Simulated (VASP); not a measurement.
# C: single point with PBE+D3(BJ)

The system is C.

```
CELL_PARAMETERS angstrom
2.46466 0.00000 0.00000
-1.23233 2.13446 0.00000
0.00000 0.00000 3.57197
ATOMIC_POSITIONS crystal
C 0.30899 0.66667 0.97368
C 0.69101 0.33333 0.02632
```

This cell differs from its parent crystal: atoms displaced along several vibrational modes.

```
Program                : VASP 6.6.1
Task                   : single point
Functional             : PBE
Dispersion             : D3(BJ)
Potentials or basis    : VASP PAW PBE potentials, release 64 (C)
Cutoff                 : 520 eV
k mesh                 : 21 × 21 × 12
Occupations            : gaussian, width 0.15 eV
Spin                   : no spin polarisation
Dipole correction      : no
Further INCAR settings : ALGO = Fast; EDIFF = 1e-06; NBANDS = 11
```

* Pressure: 4.3 GPa
* Largest force: 6.715 eV/Å
* Band gap on the k mesh: zero (bands 4 and 5 overlap by 0.48 eV)
* Dispersion energy per atom: -0.145 eV

Forces in eV/Å, atoms in the order of the input:
```
C    5.999  0.872  2.889
C   -5.999 -0.872 -2.889
```

Stress tensor (GPa, compression positive):
```
10.22 10.35 -9.62
10.35  7.40 -1.40
-9.62 -1.40 -4.84
```

Levels at points of the mesh, in eV from the Fermi level:
```tsv
k point	band 1	band 2	band 3	band 4	band 5	band 6	band 7	band 8	band 9
(0.00, 0.00, 0.00)	-19.31	-6.56	-4.15	-0.67	3.45	6.28	10.58	12.25	12.81
(0.00, 0.00, 0.50)	-19.12	-8.05	-4.12	-0.64	6.32	9.43	9.90	10.73	13.19
```

Run time: 10 min on 1 thread of Oxide Virtual Turin-like Processor, with other jobs on the host, peak memory 0.47 GiB.

Caveat: the cell differs from its parent crystal (atoms displaced along several vibrational modes); the stress differs along the axes, from -5 to 10 GPa; forces of over 1 eV/Å act on the atoms, so gaps and moduli don't describe the material at rest.
